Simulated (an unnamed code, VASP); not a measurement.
## ZrGa3As4 in VASP and in the unnamed code

Contents of INCAR:

```
  PREC = Accurate
  ENCUT = 520
  EDIFF = 1E-7
  ISMEAR = 0
  SIGMA = 0.1
  LREAL = F
  LASPH = T
  NELM = 100
  ALGO = Normal
  ISIF = 2
  LWAVE = F
  LCHARG = F
  GGA = PE
  NBANDS = 46
```

KPOINTS

```
regular mesh
0
Gamma
  4 4 4
```

The input POSCAR:

```
ZrGa3As4
1.0
    5.2275000000      0.0000000000      0.0000000000
    0.0000000000      5.2275000000      0.0000000000
    0.0000000000      0.0000000000      5.2275000000
Zr Ga As
1 3 4
Direct
    0.5000000000      0.5000000000      0.5000000000
    0.5000000000      0.0000000000      0.0000000000
    0.0000000000      0.5000000000      0.0000000000
    0.0000000000      0.0000000000      0.5000000000
    0.0000000000      0.5000000000      0.5000000000
    0.5000000000      0.0000000000      0.5000000000
    0.5000000000      0.5000000000      0.0000000000
    0.0000000000      0.0000000000      0.0000000000
```

Input for the unnamed code:

```yaml
crystal:
  lattice:
    - [5.2275, 0.0, 0.0]
    - [0.0, 5.2275, 0.0]
    - [0.0, 0.0, 5.2275]
  atoms:
    - { symbol: Zr, position: [0.5, 0.5, 0.5] }
    - { symbol: Ga, position: [0.5, 0.0, 0.0] }
    - { symbol: Ga, position: [0.0, 0.5, 0.0] }
    - { symbol: Ga, position: [0.0, 0.0, 0.5] }
    - { symbol: As, position: [0.0, 0.5, 0.5] }
    - { symbol: As, position: [0.5, 0.0, 0.5] }
    - { symbol: As, position: [0.5, 0.5, 0.0] }
    - { symbol: As, position: [0.0, 0.0, 0.0] }
basis:
  ecutwfc: 420
kpoints:
  mp_grid: { grid: [4, 4, 4] }
hamiltonian:
  xc: pbe
scf:
  occupations: { method: gaussian, width: 0.1 }
  lower_state_search: "off"
output:
  forces: true
  stress: true
  eigenvalues: true
```

Alike in both runs: task single point; functional PBE; k mesh 4 × 4 × 4; occupations gaussian, width 0.1 eV; no spin polarisation.

|  | VASP | unnamed code |
| --- | --- | --- |
| version | VASP 6.6.1 | unnamed code |
| potentials or method | VASP PAW PBE potentials, release 64 (Zr_sv, Ga_d, As) | scalar-relativistic, plane waves, PAW |
| plane-wave cutoff (eV) | 520 | 420 |
| valence electrons in the cell | 71 | 111 |

```tsv
	VASP	unnamed code	unnamed code less VASP
gap on the k mesh at the Fermi level (eV)	none	none	-
pressure (GPa)	14.7	14.4	-0.31
```

A gap of «none» marks a metal or a gap that the smearing closes. VASP's potentials hold 71 valence electrons a cell and the unnamed code's 111, so a difference there can come from the potentials and not from the codes.

Time and hardware:

- unnamed code: 6.8 s of wall time on 1 thread of an Arm Neoverse V2, started by `dft run input.yaml --threads 1 --pin off --max-ram 2048MiB --backend cpu --events-out ev --progress --plain --runs-dir out`.

Each time is that of a single run on a host shared with other jobs, which can slow it. A run may also have computed things that aren't shown. The unnamed code was a development build. These times show the scale of the cost.
